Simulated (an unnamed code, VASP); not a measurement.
**One calculation of Hf4F, two programs**

```
Hf F
1.0
     3.20482    0.00000    0.00000
    -1.60241    2.77545    0.00000
     0.00000    0.00000   24.52815
Hf F
4 1
Direct
  0.66667 0.33333 0.16308
  0.33333 0.66667 0.26638
  0.66667 0.33333 0.37330
  0.33333 0.66667 0.47000
  0.33333 0.66667 0.58701
```

Alike in both runs: task single point; functional PBE; k mesh 9 × 9 × 1; occupations gaussian, width 0.1 eV; no spin polarisation.

|  | VASP | unnamed code |
| --- | --- | --- |
| version | VASP 6.6.1 | unnamed code |
| potentials or method | VASP PAW PBE potentials, release 64 (Hf_pv, F) | scalar-relativistic, plane waves, PAW |
| plane-wave cutoff (eV) | 640 | 420 |
| valence electrons in the cell | 47 | 111 |

|  | VASP | unnamed code | unnamed code less VASP |
| --- | --- | --- | --- |
| gap on the k mesh at the Fermi level (eV) | none | none | - |
| rms of the force components (eV/Å) | 1.103 | 1.114 | +0.0106 |

Atom by atom the forces differ by 0.020 eV/Å (rms over components). A gap of «none» marks a metal or a gap that the smearing closes. VASP's potentials hold 47 valence electrons a cell and the unnamed code's 111, so a difference there can come from the potentials and not from the codes.

Spin-orbit coupling is off throughout.

Cost of the runs:

|  | VASP | unnamed code |
| --- | --- | --- |
| wall time | not given | 19 s |
| run on | 4 cores (one MPI rank each) | 1 thread |
| processor | AMD EPYC 7R13 (Zen 3) | Arm Neoverse V2 |
| launch command | `mpirun -np 4 vasp_std > vasp.out` | `dft run input.yaml --threads 1 --pin off --max-ram 3072MiB --backend cpu --events-out ev --progress --plain --runs-dir out` |

Each time is that of a single run on a host shared with other jobs, which can slow it. A time includes anything else that the run computed. The unnamed code was a development build. These times show the scale of the cost.
